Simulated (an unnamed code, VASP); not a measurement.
MgZn4O in VASP and in the unnamed code

```
Mg Zn O
1.0
     4.24408    0.00000    0.00000
    -2.12204    3.67548    0.00000
     0.00000    0.00000    6.39919
Mg Zn O
1 4 1
Direct
  0.00000 0.00000 0.50000
  0.33333 0.66667 0.35601
  0.66667 0.33333 0.64399
  0.00000 0.00000 0.22523
  0.00000 0.00000 0.77477
  0.00000 0.00000 0.00000
```

Alike in both runs: task relaxation of cell and atoms; functional PBE; k mesh 4 × 4 × 3; occupations gaussian, width 0.2 eV; no spin polarisation.

```csv
,VASP,unnamed code
version,VASP 6.6.1,unnamed code
potentials or method,"VASP PAW PBE potentials, release 64 (Mg, Zn, O), cutoff 600 eV","scalar-relativistic, plane waves, PAW"
valence electrons in the cell,56,64
```

The unnamed code gave:

| Item | Value |
| --- | --- |
| gap on the k mesh at the Fermi level, each at its own relaxed structure (eV) | none |
| relaxed volume (Å³/atom) | 21.51 |
| relaxed cell length with the largest relative difference (Å) | 9.076 |

Task: Which values does VASP return?

Result: gap on the k mesh at the Fermi level, each at its own relaxed structure (eV): none; relaxed volume (Å³/atom): 21.08; relaxed cell length with the largest relative difference (Å): 9.010.

A gap of «none» marks a metal or a gap that the smearing closes. VASP's potentials hold 56 valence electrons a cell and the unnamed code's 64, so a difference there can come from the potentials and not from the codes.

The k mesh is coarse, so the values compare programs but aren't converged. Noted on VASP's run: the volume moved by over 15 %.

Run times:

|  | VASP | unnamed code |
| --- | --- | --- |
| wall time | not given | 111 s |
| run on | 1 core | 1 thread |
| processor | AMD EPYC 9R45 (Zen 5) | Intel Xeon at 2.5 GHz (Skylake/Cascade Lake) |
| launch command | `mpirun -np 1 vasp_std > vasp.out` | `dft run input.yaml --threads 1 --pin off --max-ram 2560MiB --backend cpu --events-out ev --progress --plain --runs-dir out` |

Each run was timed once on a host shared with other jobs, which can slow it. The unnamed code's time covers its whole relaxation, of 14 steps. The unnamed code was a development build. These times show the scale of the cost.
